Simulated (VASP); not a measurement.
# Sn in VASP: further runs

The runs below take Sn through single point, with PBE.

Everything below comes from runs of VASP 6.6.1. Logs are shortened: lines on timing, memory, paths and dates and some standing lists are left out, and cuts for length are marked.

### Step 1. The cell of the first run

It takes space group Pm-3m (No. 221, cubic). Conventional cell: a = 3.088 Å, b = 3.088 Å, c = 3.088 Å, α = 90.00°, β = 90.00°, γ = 90.00°. Within 4.1 Å of Sn (site symmetry m-3m) lie 6 Sn at 3.09 Å.

This isn't the form of Sn at room conditions, which is tetragonal (white tin).

### Step 2. Single point, PBE

File INCAR:

```
SYSTEM = Sn
  PREC = Accurate
  ENCUT = 520
  EDIFF = 1E-7
  ISMEAR = -1
  SIGMA = 0.03
  LREAL = .FALSE.
  LASPH = .TRUE.
  NELM = 80
  ALGO = Normal
  ISIF = 2
  LWAVE = .FALSE.
  LCHARG = .FALSE.
  GGA = PE
  NBANDS = 13
```

File KPOINTS:

```
regular mesh
0
G
  14 14 14
  0 0 0
```

File POSCAR:

```
Sn
1.0
    3.0877013286      0.0000000000      0.0000000000
    0.0000000000      3.0877013286      0.0000000000
    0.0000000000      0.0000000000      3.0877013286
Sn
1
Direct
    0.0000000000      0.0000000000      0.0000000000
```

Potentials or basis: VASP PAW PBE potentials, release 64 (Sn_d).

Run with:

```bash
> cat potpaw_PBE.64/Sn_d/POTCAR > POTCAR
> mpirun -np 1 vasp_std > vasp.out
```

OUTCAR:

```text
SYSTEM = Sn
   PREC = Accurate
   ENCUT = 520
   EDIFF = 1E-7
   ISMEAR = -1
   LREAL = .FALSE.
   LASPH = .TRUE.
   NELM = 80
   ISIF = 2
   GGA = PE

 ion  position               nearest neighbor table
   1  0.000  0.000  0.000-

  LATTYP: Found a simple cubic cell.
 ALAT       =     3.0877013286

  Lattice vectors:

 A1 = (   3.0877013286,   0.0000000000,   0.0000000000)
 A2 = (   0.0000000000,   3.0877013286,   0.0000000000)
 A3 = (   0.0000000000,   0.0000000000,   3.0877013286)

Analysis of symmetry for initial positions (statically):
=====================================================================
 Subroutine PRICEL returns:
 Original cell was already a primitive cell.

 Routine SETGRP: Setting up the symmetry group for a
 simple cubic supercell.

 Subroutine GETGRP returns: Found 48 space group operations
 (whereof 48 operations were pure point group operations)
 out of a pool of 48 trial point group operations.

The static configuration has the point symmetry O_h .

Analysis of symmetry for dynamics (positions and initial velocities):
=====================================================================
 Subroutine PRICEL returns:
 Original cell was already a primitive cell.

 Routine SETGRP: Setting up the symmetry group for a
 simple cubic supercell.

 Subroutine GETGRP returns: Found 48 space group operations
 (whereof 48 operations were pure point group operations)
 out of a pool of 48 trial point group operations.

The dynamic configuration has the point symmetry O_h .

 Subroutine INISYM returns: Found 48 space group operations
 (whereof 48 operations are pure point group operations),
 and found     1 'primitive' translations

----------------------------------------------------------------------------------------

                                     Primitive cell

  volume of cell :      29.4378

  direct lattice vectors                    reciprocal lattice vectors
     3.087701329  0.000000000  0.000000000     0.323865521  0.000000000  0.000000000
     0.000000000  3.087701329  0.000000000     0.000000000  0.323865521  0.000000000
     0.000000000  0.000000000  3.087701329     0.000000000  0.000000000  0.323865521

  length of vectors
     3.087701329  3.087701329  3.087701329     0.323865521  0.323865521  0.323865521

  position of ions in fractional coordinates (direct lattice)
     0.000000000  0.000000000  0.000000000

  ion indices of the primitive-cell ions
   primitive index   ion index
                 1           1

----------------------------------------------------------------------------------------

 KPOINTS: regular mesh

Automatic generation of k-mesh.
 Grid dimensions read from file:
 generate k-points for:   14   14   14

 Generating k-lattice:

  Cartesian coordinates                     Fractional coordinates (reciprocal lattice)
     0.023133252  0.000000000  0.000000000     0.071428571  0.000000000  0.000000000
     0.000000000  0.023133252  0.000000000     0.000000000  0.071428571  0.000000000
     0.000000000  0.000000000  0.023133252     0.000000000  0.000000000  0.071428571

  Length of vectors
     0.023133252  0.023133252  0.023133252

  Shift w.r.t. Gamma in fractional coordinates (k-lattice)
     0.000000000  0.000000000  0.000000000

 Subroutine IBZKPT returns following result:
 ===========================================

 Found    120 irreducible k-points:

 Following reciprocal coordinates:
            Coordinates               Weight
  0.000000  0.000000  0.000000      1.000000
  0.071429  0.000000  0.000000      6.000000
  0.142857  0.000000  0.000000      6.000000
  0.214286  0.000000  0.000000      6.000000
  0.285714  0.000000  0.000000      6.000000
  0.357143  0.000000  0.000000      6.000000
[... 16 lines left out ...]
  0.285714  0.214286  0.000000     24.000000
  0.357143  0.214286  0.000000     24.000000
 [... further k-points ...]
   k-points           NKPTS =    120   k-points in BZ     NKDIM =    120   number of bands    NBANDS=     13
   number of dos      NEDOS =    301   number of ions     NIONS =      1
   total plane-waves  NPLWV =  13824
   dimension x,y,z NGX =    24 NGY =   24 NGZ =   24
   dimension x,y,z NGXF=    48 NGYF=   48 NGZF=   48
   ions per type =               1
   NGX,Y,Z   is equivalent  to a cutoff of  12.92, 12.92, 12.92 a.u.
   NGXF,Y,Z  is equivalent  to a cutoff of  25.84, 25.84, 25.84 a.u.
 SYSTEM =  Sn
   PREC   = accura    normal or accurate (medium, high low for compatibility)
   ISTART =      0    job   : 0-new  1-cont  2-samecut
   ICHARG =      2    charge: 1-file 2-atom 10-const
   ISPIN  =      1    spin polarized calculation?
   LNONCOLLINEAR =      F non collinear calculations
   LSORBIT =      F    spin-orbit coupling
   LASPH  =      T    aspherical Exc in radial PAW
   ENCUT  =  520.0 eV  38.22 Ry    6.18 a.u.   5.74  5.74  5.74*2*pi/ulx,y,z
   NELM   =     80;   NELMIN=  2; NELMDL= -5     # of ELM steps
   EDIFF  = 0.1E-06   stopping-criterion for ELM
   LREAL  =      F    real-space projection
   EDIFFG = 0.1E-05   stopping-criterion for IOM
   NSW    =      0    number of steps for IOM
   IBRION =     -1    ionic relax: 0-MD 1-quasi-New 2-CG
   NFREE  =      0    steps in history (QN), initial steepest desc. (CG)
   ISIF   =      2    stress and relaxation
   ISYM   =      2    0-nonsym 1-usesym 2-fastsym
   POTIM  = 0.5000    time-step for ionic-motion
   TEBEG  =    0.0;   TEEND  =   0.0 temperature during run
   PSTRESS=    0.0 pullay stress
   NELECT =      14.0000    total number of electrons
   NUPDOWN=      -1.0000    fix difference up-down
   EMIN   =  10.00;   EMAX   =-10.00  energy-range for DOS
   EFERMI =   0.00;   METHOD = LEGACY
   ISMEAR =    -1;   SIGMA  =   0.03  broadening in eV -4-tet -1-fermi 0-gaus
   EFERMI_NEDOS =   21; number of points for ismear=-14 and -15
   IALGO  =     38    algorithm
   IMIX   =      4    mixing-type and parameters
     AMIX     =   0.40;   BMIX     =  1.00
     AMIX_MAG =   1.60;   BMIX_MAG =  1.00
  volume/ion in A,a.u.               =      29.44       198.66
  Fermi-wavevector in a.u.,A,eV,Ry     =   1.277857  2.414799 22.217202  1.632918
  Thomas-Fermi vector in A             =   2.410433
   LORBIT       =      0    0 simple, 1 ext, 2 COOP (PROOUT), +10 PAW based schemes
   GGA     = PE    functional components
   LHFCALC =     F    Hartree Fock is set to
   AEXX    =    0.0000 exact exchange contribution
   IVDW    =     0    specifies the selected vdW correction
   LEPSILON=     F    determine dielectric tensor
   LRPA    =     F    only Hartree local field effects (RPA)
 non-spin polarized calculation
  energy-cutoff  :      520.00
  volume of cell :       29.44
 maximum number of plane-waves:       840
 NGX is ok and might be reduce to    24
   NGX = 11   NGY = 11   NGZ = 11

 number of electron      13.9999994 magnetization

 Free energy of the ion-electron system (eV)
  ---------------------------------------------------
  ext. energy  EPLUGINS =         0.00000000
  ---------------------------------------------------
  free energy    TOTEN  =        -3.77619190 eV

  energy without entropy =       -3.77452086  energy(sigma->0) =       -3.77535638

 E-fermi :   6.8571     XC(G=0):  -9.8815

 val. band max:        6.8402960947   @ k =   0.4286   0.3571   0.1429
 cond. band min:       6.8958412169   @ k =   0.2857   0.2857   0.1429
 fundamental gap:      0.0555451222
 Fermi energy:         6.8570558077

 k-point     1 :       0.0000    0.0000    0.0000
  band No.  band energies     occupation
      1     -14.6420      2.00000
      2     -14.6420      2.00000
      3     -14.2805      2.00000
      4     -14.2805      2.00000
      5     -14.2805      2.00000
      6      -3.6686      2.00000
      7      12.1903      0.00000
      8      12.1903      0.00000
      9      12.1903      0.00000
     10      15.5027      0.00000
     11      15.5027      0.00000
     12      16.7666      0.00000
     13      26.8408      0.00000

 k-point     2 :       0.0714    0.0000    0.0000
  band No.  band energies     occupation
      1     -14.6412      2.00000
      2     -14.6278      2.00000
      3     -14.2852      2.00000
      4     -14.2852      2.00000
      5     -14.2801      2.00000
      6      -3.5886      2.00000
      7      11.1243      0.00000
      8      12.2755      0.00000
      9      12.2755      0.00000
     10      15.5635      0.00000
     11      16.1142      0.00000
     12      17.4022      0.00000
     13      26.1137      0.00000

 k-point     3 :       0.1429    0.0000    0.0000
  band No.  band energies     occupation
      1     -14.6387      2.00000
      2     -14.5877      2.00000
      3     -14.2983      2.00000
      4     -14.2983      2.00000
      5     -14.2791      2.00000
      6      -3.3490      2.00000
      7       9.2926      0.00000
      8      12.5261      0.00000
      9      12.5261      0.00000
     10      15.7462      0.00000
     11      16.4890      0.00000
     12      19.3976      0.00000
     13      24.7241      0.00000
[... 305 lines left out ...]
 k-point    23 :       0.2857    0.2143    0.0000
  band No.  band energies     occupation
      1     -14.5649      2.00000
      2     -14.4083      2.00000
      3     -14.3831      2.00000
      4     -14.3344      2.00000
      5     -14.3117      2.00000
      6      -1.6954      2.00000
      7       6.3780      2.00000
      8       8.7072      0.00000
      9      14.1934      0.00000
     10      16.4530      0.00000
     11      17.5696      0.00000
     12      22.4579      0.00000
     13      23.2872      0.00000

 k-point    24 :       0.3571    0.2143    0.0000
  band No.  band energies     occupation
      1     -14.5573      2.00000
      2     -14.4046      2.00000
      3     -14.3529      2.00000
      4     -14.3524      2.00000
      5     -14.3099      2.00000
      6      -1.0360      2.00000
      7       4.8671      2.00000
      8       9.2825      0.00000
      9      14.7665      0.00000
     10      15.2185      0.00000
     11      18.0422      0.00000
     12      21.5251      0.00000
     13      22.0534      0.00000

 [... further k-points ...]

------------------------ aborting loop because EDIFF is reached ----------------------------------------

  FORCE on cell =-STRESS in cart. coord.  units (eV):
  Direction    XX          YY          ZZ          XY          YZ          ZX
  --------------------------------------------------------------------------------------
  -------------------------------------------------------------------------------------
  Total       -0.0123238     -0.0123238     -0.0123238      0.0000000     -0.0000000      0.0000000
  in kB       -0.6707346     -0.6707346     -0.6707346      0.0000000     -0.0000000      0.0000000
  external PRESSURE =      -0.6707346 kB  Pullay stress =       0.0000000 kB

 VOLUME and BASIS-vectors are now :
 -----------------------------------------------------------------------------
  energy-cutoff  :      520.00
  volume of cell :       29.44
      direct lattice vectors                 reciprocal lattice vectors
     3.087701329  0.000000000  0.000000000     0.323865521  0.000000000  0.000000000
     0.000000000  3.087701329  0.000000000     0.000000000  0.323865521  0.000000000
     0.000000000  0.000000000  3.087701329     0.000000000  0.000000000  0.323865521

 POSITION                                       TOTAL-FORCE (eV/Angst)
 -----------------------------------------------------------------------------------
      0.00000      0.00000      0.00000         0.000000      0.000000      0.000000
 -----------------------------------------------------------------------------------
    total drift:                                0.000000     -0.000000      0.000000

  FREE ENERGIE OF THE ION-ELECTRON SYSTEM (eV)
  ---------------------------------------------------
  free  energy   TOTEN  =        -3.7761919038 eV

  energy  without entropy=       -3.7745208642  energy(sigma->0) =       -3.77535638
```

Run time: 15 s. Hardware: 1 thread of Intel Xeon Platinum 8488C (Sapphire Rapids), shared host; peak memory 0.16 GiB.

Results:

- Free energy: -3.7762 eV
- Pressure: -0.1 GPa
- Band gap on the k mesh: zero (bands 7 and 8 overlap by 7.36 eV)

Levels at points of the mesh, in eV from the Fermi level:
```tsv
k point	band 4	band 5	band 6	band 7	band 8	band 9	band 10	band 11
(0.00, 0.00, 0.00)	-21.14	-21.14	-10.53	5.33	5.33	5.33	8.65	8.65
(0.50, 0.00, 0.00)	-21.21	-21.13	-7.59	-4.39	7.82	7.82	11.44	11.62
(0.50, 0.50, 0.00)	-21.22	-21.02	-4.46	-2.02	-2.02	2.97	10.50	14.15
(0.50, 0.50, 0.50)	-21.01	-21.01	-0.87	0.25	0.25	0.25	5.92	5.92
```

Caveat: spin-orbit coupling is left out, which moves the levels of the heavy elements.

(Continued in part 2 of 2.)

The gap in the log of VASP goes by the Fermi energy; the results here count the filled bands.